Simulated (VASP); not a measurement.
# Pd: relaxation of cell and atoms with PBE+D3(BJ)

The system is Pd.

```
Pd
1.0
     0.00000    1.94000    1.94000
     1.94000    0.00000    1.94000
     1.94000    1.94000    0.00000
Pd
1
Cartesian
  0.0000 0.0000 0.0000
```

```
Program                : VASP 6.6.1
Task                   : relaxation of cell and atoms
Functional             : PBE
Dispersion             : D3(BJ)
Potentials or basis    : VASP PAW PBE potentials, release 64 (Pd)
Cutoff                 : 500 eV
k mesh                 : 18 × 18 × 18
Occupations            : gaussian, width 0.1 eV
Spin                   : no spin polarisation
Dipole correction      : no
Further INCAR settings : ALGO = Normal; EDIFF = 1e-07; IBRION = 2; EDIFFG = -0.002; NSW = 100; ISIF = 3
```

The relaxed volume is 14.69 Å³/atom. The relaxed cell is a = 2.749 Å, b = 2.749 Å, c = 2.749 Å, α = 60.00°, β = 60.00°, γ = 60.00° and the space group after relaxing (to 0.1 Å) is Fm-3m (No. 225). The energy gained by relaxing is 0.3 meV/atom and the ionic steps are 3. The pressure after relaxing is 0.0 GPa. The band gap on the k mesh is zero (bands 5 and 6 overlap by 1.60 eV). The dispersion energy per atom is -0.671 eV.

The path:
```
step  energy change (eV)  largest force (eV/Å)  pressure (GPa)  volume (Å³)
   1              0.0000                0.0000            1.14        14.60
   2              0.0005                0.0000           -1.73        14.82
   3             -0.0003                0.0000            0.02        14.69
```

Final structure:
```
CELL_PARAMETERS angstrom
0.00000 1.94371 1.94371
1.94371 0.00000 1.94371
1.94371 1.94371 0.00000
ATOMIC_POSITIONS crystal
Pd 0.00000 0.00000 0.00000
```

Levels at points of the mesh, in eV from the Fermi level:
```csv
k point,band 2,band 3,band 4,band 5,band 6,band 7,band 8,band 9
"(0.00, 0.00, 0.00)",-2.86,-2.86,-2.86,-1.23,-1.23,17.20,22.00,22.00
"(0.50, 0.00, 0.00)",-2.90,-2.90,-0.02,-0.02,1.01,7.36,16.56,21.15
"(0.50, 0.50, 0.00)",-5.14,-0.05,0.29,0.29,3.35,10.82,13.24,13.24
```

Run time: 53 s on 1 thread of Intel Xeon 8481C, with other jobs on the host, peak memory 0.16 GiB.
